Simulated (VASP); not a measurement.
# Nb (Im-3m) in VASP: further runs, part 2 of 2

VASP 6.6.1. The steps go on from the part before.

## 4. Single point, PBE, non-collinear spin, zero start, spin-orbit coupling

Contents of INCAR:

```
PREC = Accurate ; ENCUT = 500
EDIFF = 1E-6 ; ISMEAR = -1
SIGMA = 0.1 ; LREAL = F
LASPH = T ; NELM = 200
ALGO = Normal ; ISIF = 2
LWAVE = F ; LCHARG = F
MAGMOM = 0 0 0 ; LORBIT = 11
LSORBIT = T ; GGA_COMPAT = F
LORBMOM = T ; LMAXMIX = 4
GGA = PE ; NBANDS = 24
```

Contents of KPOINTS:

```
Automatic mesh
0
Gamma
  13 13 13
```

Contents of POSCAR:

```
Nb
1.0
   -1.6547957147      1.6547957147      1.6547957147
    1.6547957147     -1.6547957147      1.6547957147
    1.6547957147      1.6547957147     -1.6547957147
Nb
1
Direct
    0.0000000000      0.0000000000      0.0000000000
```

Potentials or basis: VASP PAW PBE potentials, release 64 (Nb_sv).

Command:

```sh
$ cat potpaw_PBE.64/Nb_sv/POTCAR > POTCAR
$ mpirun -np 1 vasp_ncl > vasp.out
```

OUTCAR:

```text
PREC = Accurate
   ENCUT = 500
   EDIFF = 1E-6
   ISMEAR = -1
   LREAL = F
   LASPH = T
   NELM = 200
   ISIF = 2
   LORBIT = 11
   LSORBIT = T
   GGA = PE

 ion  position               nearest neighbor table
   1  0.000  0.000  0.000-

  LATTYP: Found a body centered cubic cell.
 ALAT       =     3.3095914294

  Lattice vectors:

 A1 = (  -1.6547957147,   1.6547957147,   1.6547957147)
 A2 = (   1.6547957147,  -1.6547957147,   1.6547957147)
 A3 = (   1.6547957147,   1.6547957147,  -1.6547957147)

Analysis of symmetry for initial positions (statically):
=====================================================================
 Subroutine PRICEL returns:
 Original cell was already a primitive cell.

 Routine SETGRP: Setting up the symmetry group for a
 body centered cubic supercell.

 Subroutine GETGRP returns: Found 48 space group operations
 (whereof 48 operations were pure point group operations)
 out of a pool of 48 trial point group operations.

The static configuration has the point symmetry O_h .

Analysis of symmetry for dynamics (positions and initial velocities):
=====================================================================
 Subroutine PRICEL returns:
 Original cell was already a primitive cell.

 Routine SETGRP: Setting up the symmetry group for a
 body centered cubic supercell.

 Subroutine GETGRP returns: Found 48 space group operations
 (whereof 48 operations were pure point group operations)
 out of a pool of 48 trial point group operations.

The dynamic configuration has the point symmetry O_h .

Analysis of structural, dynamic, and magnetic symmetry:
=====================================================================
 Subroutine PRICEL returns:
 Original cell was already a primitive cell.

 Routine SETGRP: Setting up the symmetry group for a
 body centered cubic supercell.

 Subroutine GETGRP returns: Found 48 space group operations
 (whereof 48 operations were pure point group operations)
 out of a pool of 48 trial point group operations.

The overall configuration has the point symmetry O_h .

 Subroutine INISYM returns: Found 48 space group operations
 (whereof 48 operations are pure point group operations),
 and found     1 'primitive' translations

----------------------------------------------------------------------------------------

                                     Primitive cell

  volume of cell :      18.1256

  direct lattice vectors                    reciprocal lattice vectors
    -1.654795715  1.654795715  1.654795715     0.000000000  0.302152100  0.302152100
     1.654795715 -1.654795715  1.654795715     0.302152100  0.000000000  0.302152100
     1.654795715  1.654795715 -1.654795715     0.302152100  0.302152100  0.000000000

  length of vectors
     2.866190254  2.866190254  2.866190254     0.427307597  0.427307597  0.427307597

  position of ions in fractional coordinates (direct lattice)
     0.000000000  0.000000000  0.000000000

  ion indices of the primitive-cell ions
   primitive index   ion index
                 1           1

----------------------------------------------------------------------------------------

 KPOINTS: Automatic mesh

[... 93 lines left out ...]
   LHFCALC =     F    Hartree Fock is set to
   AEXX    =    0.0000 exact exchange contribution
   IVDW    =     0    specifies the selected vdW correction
   LEPSILON=     F    determine dielectric tensor
   LRPA    =     F    only Hartree local field effects (RPA)
  energy-cutoff  :      500.00
  volume of cell :       18.13
 maximum number of plane-waves:       956
 NGX is ok and might be reduce to    24

 number of electron      13.0000000 magnetization       0.0000000      0.0000000      0.0000000

 number of electron      13.0000000 magnetization      -0.0000000      0.0000000      0.0000000

 number of electron      13.0000000 magnetization       0.0000000     -0.0000000     -0.0000000

 Free energy of the ion-electron system (eV)
  ---------------------------------------------------
  ext. energy  EPLUGINS =         0.00000000
  ---------------------------------------------------
  free energy    TOTEN  =       -10.33168706 eV

  energy without entropy =      -10.28565190  energy(sigma->0) =      -10.30866948

 E-fermi :  11.1179     XC(G=0): -12.4662

 val. band max:       11.1132932308   @ k =   0.0769   0.0769   0.0000
 cond. band min:      11.1226144154   @ k =  -0.1538   0.1538   0.0769
 fundamental gap:      0.0093211846
 Fermi energy:        11.1178957611

 k-point     1 :       0.0000    0.0000    0.0000
  band No.  band energies     occupation
      1     -43.2739      1.00000
      2     -43.2739      1.00000
      3     -20.0233      1.00000
      4     -20.0233      1.00000
      5     -17.8845      1.00000
      6     -17.8845      1.00000
[... 637 lines left out ...]
     23      25.7520      0.00000
     24      25.7520      0.00000

 [... further k-points ...]

------------------------ aborting loop because EDIFF is reached ----------------------------------------

  FORCE on cell =-STRESS in cart. coord.  units (eV):
  Direction    XX          YY          ZZ          XY          YZ          ZX
  --------------------------------------------------------------------------------------
  -------------------------------------------------------------------------------------
  Total       -0.0469800     -0.0469800     -0.0469800     -0.0000000      0.0000000      0.0000000
  in kB       -4.1527017     -4.1527017     -4.1527017     -0.0000000      0.0000000      0.0000000
  external PRESSURE =      -4.1527017 kB  Pullay stress =       0.0000000 kB

 VOLUME and BASIS-vectors are now :
 -----------------------------------------------------------------------------
  energy-cutoff  :      500.00
  volume of cell :       18.13
      direct lattice vectors                 reciprocal lattice vectors
    -1.654795715  1.654795715  1.654795715     0.000000000  0.302152100  0.302152100
     1.654795715 -1.654795715  1.654795715     0.302152100  0.000000000  0.302152100
     1.654795715  1.654795715 -1.654795715     0.302152100  0.302152100  0.000000000

 POSITION                                       TOTAL-FORCE (eV/Angst)
 -----------------------------------------------------------------------------------
      0.00000      0.00000      0.00000         0.000000      0.000000      0.000000
 -----------------------------------------------------------------------------------
    total drift:                                0.000000      0.000000     -0.000000

  FREE ENERGIE OF THE ION-ELECTRON SYSTEM (eV)
  ---------------------------------------------------
  free  energy   TOTEN  =       -10.3316870643 eV

  energy  without entropy=      -10.2856518987  energy(sigma->0) =      -10.30866948

 orbital moment (x)

 # of ion     p       d       tot
 ----------------------------------------
  1        -0.000   0.000   0.000
 ----------------------------------------
           -0.000   0.000   0.000

 orbital moment (y)

 # of ion     p       d       tot
 ----------------------------------------
  1        -0.000   0.000   0.000
 ----------------------------------------
           -0.000   0.000   0.000

 orbital moment (z)

 # of ion     p       d       tot
 ----------------------------------------
  1         0.000   0.000   0.000
 ----------------------------------------
            0.000   0.000   0.000

 Spin-Orbit-Coupling matrix elements

 Ion:    1  E_soc:     -0.1756725
 l=   1
     0.0000000    -0.0268837    -0.0268837
    -0.0268837     0.0000000    -0.0268837
    -0.0268837    -0.0268837     0.0000000
 l=   2
     0.0000000    -0.0006319     0.0000000    -0.0006319    -0.0017631
    -0.0006319     0.0000000    -0.0013224    -0.0006319    -0.0004408
     0.0000000    -0.0013224     0.0000000    -0.0013224     0.0000000
    -0.0006319    -0.0006319    -0.0013224     0.0000000    -0.0004408
    -0.0017631    -0.0004408     0.0000000    -0.0004408     0.0000000
 l=   3
     0.0000000     0.0000000     0.0000000     0.0000000     0.0000000     0.0000000     0.0000000
     0.0000000     0.0000000     0.0000000     0.0000000     0.0000000     0.0000000     0.0000000
     0.0000000     0.0000000     0.0000000     0.0000000     0.0000000     0.0000000     0.0000000
     0.0000000     0.0000000     0.0000000     0.0000000     0.0000000     0.0000000     0.0000000
     0.0000000     0.0000000     0.0000000     0.0000000     0.0000000     0.0000000     0.0000000
     0.0000000     0.0000000     0.0000000     0.0000000     0.0000000     0.0000000     0.0000000
     0.0000000     0.0000000     0.0000000     0.0000000     0.0000000     0.0000000     0.0000000

 total charge

# of ion       s       p       d       tot
------------------------------------------
    1        2.219   5.996   2.505  10.721

 magnetization (x)

# of ion       s       p       d       tot
------------------------------------------
    1        0.000   0.000   0.000   0.000

 magnetization (y)

# of ion       s       p       d       tot
------------------------------------------
    1       -0.000   0.000   0.000  -0.000

 magnetization (z)

# of ion       s       p       d       tot
------------------------------------------
    1        0.000   0.000   0.000   0.000
```

OSZICAR:

```text
N       E                     dE             d eps       ncg     rms          rms(c)
DAV:   1     0.144989013788E+03    0.14499E+03   -0.69089E+03  4032   0.110E+03
DAV:   2    -0.196263889112E+01   -0.14695E+03   -0.14166E+03  4568   0.440E+02
DAV:   3    -0.104360936430E+02   -0.84735E+01   -0.81999E+01  7416   0.833E+01
DAV:   4    -0.107463583643E+02   -0.31026E+00   -0.30617E+00  5528   0.125E+01
DAV:   5    -0.107545956320E+02   -0.82373E-02   -0.82350E-02  6072   0.224E+00    0.708E+00
DAV:   6    -0.103679763038E+02    0.38662E+00   -0.54168E-01  6032   0.972E+00    0.244E+00
DAV:   7    -0.103257633267E+02    0.42213E-01   -0.22111E-01  6832   0.564E+00    0.105E+00
DAV:   8    -0.103309095443E+02   -0.51462E-02   -0.12260E-02  5424   0.131E+00    0.780E-01
DAV:   9    -0.103317815121E+02   -0.87197E-03   -0.26644E-03  5656   0.669E-01    0.104E-01
DAV:  10    -0.103316981315E+02    0.83381E-04   -0.41112E-04  6288   0.228E-01    0.255E-02
DAV:  11    -0.103316902950E+02    0.78365E-05   -0.10801E-05  5616   0.458E-02    0.777E-03
DAV:  12    -0.103316873898E+02    0.29053E-05   -0.10315E-06  4624   0.103E-02    0.260E-03
DAV:  13    -0.103316870643E+02    0.32547E-06   -0.12616E-07  2672   0.508E-03
   1 F= -.10331687E+02 E0= -.10308669E+02  d E =-.460352E-01  mag=    -0.0000     0.0000     0.0000
```

stdout:

```text
POSCAR found type information on POSCAR Nb
 POSCAR found :  1 types and       1 ions
 scaLAPACK will be used
 LDA part: xc-table for (Slater+PW92), standard interpolation
 POSCAR, INCAR and KPOINTS ok, starting setup
 FFT: planning ... GRIDC
 FFT: planning ... GRID_SOFT
 FFT: planning ... GRID
 WAVECAR not read
 entering main loop
```

It took 2.1 min on 1 thread of Intel Xeon (Emerald Rapids), shared host; peak memory 0.22 GiB.

What came out:

- Free energy: -10.3317 eV
- Pressure: -0.4 GPa
- Net moment: 0.00 μB per cell
- Valence electrons inside the program's atomic spheres: Nb 10.72

Moments on the atoms (μB; x, y, z):
```
Nb  0.00 0.00 0.00
```

## 5. Single point, PBE, collinear spin

This run uses another cell than the first one, of 18.09 Å³/atom.

Contents of INCAR:

```
  PREC = Accurate
  ENCUT = 500
  EDIFF = 1E-6
  ISMEAR = -1
  SIGMA = 0.1
  LREAL = False
  LASPH = True
  NELM = 200
  ALGO = Normal
  ISIF = 2
  LWAVE = False
  LCHARG = True
  ISPIN = 2
  MAGMOM = 1
  LORBIT = 11
  LMAXMIX = 4
  GGA = PE
  LELF = True
  LVHAR = True
  NBANDS = 16
  GGA_COMPAT = False
```

Contents of KPOINTS:

```
Automatic mesh
0
Gamma
  7 7 7
```

Contents of POSCAR:

```
Nb
1.0
   -1.6535683342      1.6535683342      1.6535683342
    1.6535683342     -1.6535683342      1.6535683342
    1.6535683342      1.6535683342     -1.6535683342
Nb
1
Direct
    0.0000000000      0.0000000000      0.0000000000
```

Command:

```sh
$ cat potpaw_PBE.64/Nb_sv/POTCAR > POTCAR
$ mpirun -np 1 vasp_std > vasp.out
```

Run time: 16 s. Hardware: 1 thread of Intel Xeon 8481C, shared host; peak memory 0.15 GiB.

The run converged. Its results:

```yaml
Free_energy: -10.2314 eV
Pressure: 0.7 GPa
Net_moment: 0.00 μB per cell
Valence_electrons_inside_the_program's_atomic_spheres: Nb 10.72
```

Levels at points of the mesh, in eV from the Fermi level:
Spin up:
```
           k point  band 4  band 5  band 6  band 7  band 8  band 9
(0.00, 0.00, 0.00)  -29.64   -5.89    0.41    0.41    0.41    3.31
```
Spin down:
```tsv
k point	band 2	band 3	band 4	band 5	band 6	band 7	band 8	band 9	band 10	band 11
(0.00, 0.00, 0.00)	-29.64	-29.64	-29.64	-5.89	0.41	0.41	0.41	3.31	3.31	14.26
```

Caveat: the k points lie up to 0.38 Å⁻¹ apart.

## 6. Relaxation of cell and atoms, PBE

This run uses another cell than the first one, of 17.98 Å³/atom.

Contents of INCAR:

```
SYSTEM = Nb
  PREC = Accurate
  ENCUT = 500
  EDIFF = 1E-7
  ISMEAR = -1
  SIGMA = 0.1
  LREAL = .False.
  LASPH = .True.
  NELM = 120
  ALGO = Normal
  ISIF = 3
  LWAVE = .False.
  LCHARG = .False.
  GGA = PE
  IBRION = 2
  NSW = 80
  EDIFFG = -0.01
  GGA_COMPAT = .False.
  NELMIN = 4
```

Contents of KPOINTS:

```
Automatic mesh
0
Gamma
  13 13 13
  0 0 0
```

Contents of POSCAR:

```
Nb
1.0
   -1.6502000000      1.6502000000      1.6502000000
    1.6502000000     -1.6502000000      1.6502000000
    1.6502000000      1.6502000000     -1.6502000000
Nb
1
Direct
    0.0000000000      0.0000000000      0.0000000000
```

Potentials or basis: VASP PAW PBE potentials, release 64 (Nb_sv).

Command:

```sh
$ cat potpaw_PBE.64/Nb_sv/POTCAR > POTCAR
$ mpirun -np 1 vasp_std > vasp.out
```

OUTCAR:

```text
SYSTEM = Nb
   PREC = Accurate
   ENCUT = 500
   EDIFF = 1E-7
   ISMEAR = -1
   LREAL = .False.
   LASPH = .True.
   NELM = 120
   ISIF = 3
   GGA = PE
   IBRION = 2
   NSW = 80
   EDIFFG = -0.01
   NELMIN = 4

 ion  position               nearest neighbor table
   1  0.000  0.000  0.000-

  LATTYP: Found a body centered cubic cell.
 ALAT       =     3.3004000000

  Lattice vectors:

 A1 = (  -1.6502000000,   1.6502000000,   1.6502000000)
 A2 = (   1.6502000000,  -1.6502000000,   1.6502000000)
 A3 = (   1.6502000000,   1.6502000000,  -1.6502000000)

Analysis of symmetry for initial positions (statically):
=====================================================================
 Subroutine PRICEL returns:
 Original cell was already a primitive cell.

 Routine SETGRP: Setting up the symmetry group for a
 body centered cubic supercell.

 Subroutine GETGRP returns: Found 48 space group operations
 (whereof 48 operations were pure point group operations)
 out of a pool of 48 trial point group operations.

The static configuration has the point symmetry O_h .

Analysis of symmetry for dynamics (positions and initial velocities):
[... 167 lines left out ...]
  in kB       10.1494248     10.1494248     10.1494248     -0.0000000      0.0000000     -0.0000000
  external PRESSURE =      10.1494248 kB  Pullay stress =       0.0000000 kB
[... 57 lines left out ...]
--------------------------------------- Ionic step        3  -------------------------------------------

 number of electron      13.0000000 magnetization

 Free energy of the ion-electron system (eV)
  ---------------------------------------------------
  ext. energy  EPLUGINS =         0.00000000
  ---------------------------------------------------
  free energy    TOTEN  =       -10.24368630 eV

  energy without entropy =      -10.19795248  energy(sigma->0) =      -10.22081939

 E-fermi :  11.1535     XC(G=0): -12.4788

 val. band max:       11.1529033842   @ k =   0.0769   0.0769   0.0000
 cond. band min:      11.1609935587   @ k =  -0.1538   0.1538   0.0769
 fundamental gap:      0.0080901745
 Fermi energy:        11.1534629496

 k-point     1 :       0.0000    0.0000    0.0000
  band No.  band energies     occupation
      1     -43.2381      2.00000
      2     -18.5445      2.00000
      3     -18.5445      2.00000
      4     -18.5445      2.00000
      5       5.1881      2.00000
      6      11.4980      0.06182
      7      11.4980      0.06182
      8      11.4980      0.06182
      9      14.3945      0.00000
     10      14.3945      0.00000
[... 287 lines left out ...]
 k-point    24 :       0.2308    0.0769    0.0769
  band No.  band energies     occupation
      1     -43.0638      2.00000
      2     -19.5031      2.00000
      3     -18.8357      2.00000
      4     -18.6211      2.00000
      5       7.9855      2.00000
      6       9.9083      1.99999
      7      10.6086      1.99143
      8      14.2097      0.00000
      9      14.7264      0.00000
     10      15.8885      0.00000

 [... further k-points ...]

------------------------ aborting loop because EDIFF is reached ----------------------------------------

  FORCE on cell =-STRESS in cart. coord.  units (eV):
  Direction    XX          YY          ZZ          XY          YZ          ZX
  --------------------------------------------------------------------------------------
  -------------------------------------------------------------------------------------
  Total        0.0005883      0.0005883      0.0005883      0.0000000      0.0000000     -0.0000000
  in kB        0.0521267      0.0521267      0.0521267      0.0000000      0.0000000     -0.0000000
  external PRESSURE =       0.0521267 kB  Pullay stress =       0.0000000 kB
[... 16 lines left out ...]
  FREE ENERGIE OF THE ION-ELECTRON SYSTEM (eV)
  ---------------------------------------------------
  free  energy   TOTEN  =       -10.2436863033 eV

  energy  without entropy=      -10.1979524820  energy(sigma->0) =      -10.22081939

 reached required accuracy - stopping structural energy minimisation
```

CONTCAR:

```text
Nb
   1.00000000000000
    -1.6534626422927496    1.6534626422927496    1.6534626422927496
     1.6534626422927496   -1.6534626422927496    1.6534626422927496
     1.6534626422927496    1.6534626422927496   -1.6534626422927496
  Nb
     1
Direct
     0.0000000000000000    0.0000000000000000    0.0000000000000000

  0.00000000E+00  0.00000000E+00  0.00000000E+00
```

It took 39 s on 1 thread of Intel Xeon 8481C, shared host; peak memory 0.15 GiB.

What came out:

- Free energy: -10.2437 eV
- Relaxed volume: 18.08 Å³/atom
- Relaxed cell: a = 2.864 Å, b = 2.864 Å, c = 2.864 Å, α = 109.47°, β = 109.47°, γ = 109.47°
- Space group after relaxing (to 0.1 Å): Im-3m (No. 229)
- Energy gained by relaxing: 0.3 meV/atom
- Ionic steps: 3
- Pressure after relaxing: 0.0 GPa
- Band gap on the k mesh: zero (an odd number of electrons rules out a gap without spin polarisation)

The path:
```tsv
step	energy change (eV)	largest force (eV/Å)	pressure (GPa)	volume (Å³)
1	0.0000	0.0000	1.01	17.98
2	0.0007	0.0000	-1.75	18.27
3	-0.0003	0.0000	0.01	18.08
```

Final structure:
```xyz
1
Lattice="-1.6535 1.6535 1.6535 1.6535 -1.6535 1.6535 1.6535 1.6535 -1.6535" Properties=species:S:1:pos:R:3 pbc="T T T"
Nb    0.0000    0.0000    0.0000
```

## 7. Overview

```tsv
task	spin	cell	k mesh	gap on the mesh (eV)	pressure (GPa)	moment (μB)
single point	off	a = 2.866 Å, angles 109.5°, 1 atom	13 × 13 × 13	none	-0.4	-
relaxation of cell and atoms	off	relaxed from a = 2.858 Å, angles 109.5°, 1 atom	13 × 13 × 13	none	0.0	-
single point	non-collinear, zero start, SOC	a = 2.866 Å, angles 109.5°, 1 atom	13 × 13 × 13	-	-0.4	0.00
single point	collinear	a = 2.864 Å, angles 109.5°, 1 atom	7 × 7 × 7	none	0.7	0.00
```

Alike in all rows: level PBE; potentials or basis VASP PAW PBE potentials, release 64 (Nb_sv); cutoff (eV) 500; smearing fermi-dirac 0.1 eV.

Caveats: some runs use coarse meshes.

Total energies depend on the potentials used, so only differences within one code and one set of settings carry meaning.

The gap in the log of VASP goes by the Fermi energy; the results here count the filled bands.